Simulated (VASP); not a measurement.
A run of VASP 6.6.1:

Contents of INCAR:

```
PREC = Accurate ; ENCUT = 520
EDIFF = 1E-8 ; ISMEAR = -1
SIGMA = 0.05 ; LREAL = F
LASPH = T ; NELM = 120
ALGO = Normal ; ISIF = 2
LWAVE = F ; LCHARG = F
GGA = PS ; LEFG = T
NBANDS = 15 ; GGA_COMPAT = F
```

The input KPOINTS:

```
regular mesh
0
Gamma
  15 15 15
```

POSCAR

```
ZrC
1.0
   -0.0470042000      2.3267079000      2.3267079000
    2.3267079000     -0.0470042000      2.3267079000
    2.3267079000      2.3267079000     -0.0470042000
Zr C
1 1
Direct
    0.5000000000      0.5000000000      0.5000000000
    0.0000000000      0.0000000000      0.0000000000
```

Potentials or basis: VASP PAW PBE potentials, release 64 (Zr_sv, C).

Launch:

```sh
$ cat potpaw_PBE.64/Zr_sv/POTCAR potpaw_PBE.64/C/POTCAR > POTCAR
$ mpirun -np 1 vasp_std > vasp.out
```

Hardware: 1 thread of Intel Xeon 8481C (shared host).

**Question.** How long does it take, and how much memory?

**Answer.** Wall time 49 s on 1 thread of Intel Xeon 8481C, on a shared host, peak memory 0.25 GiB. Counts: scf iterations 15, k points 344.
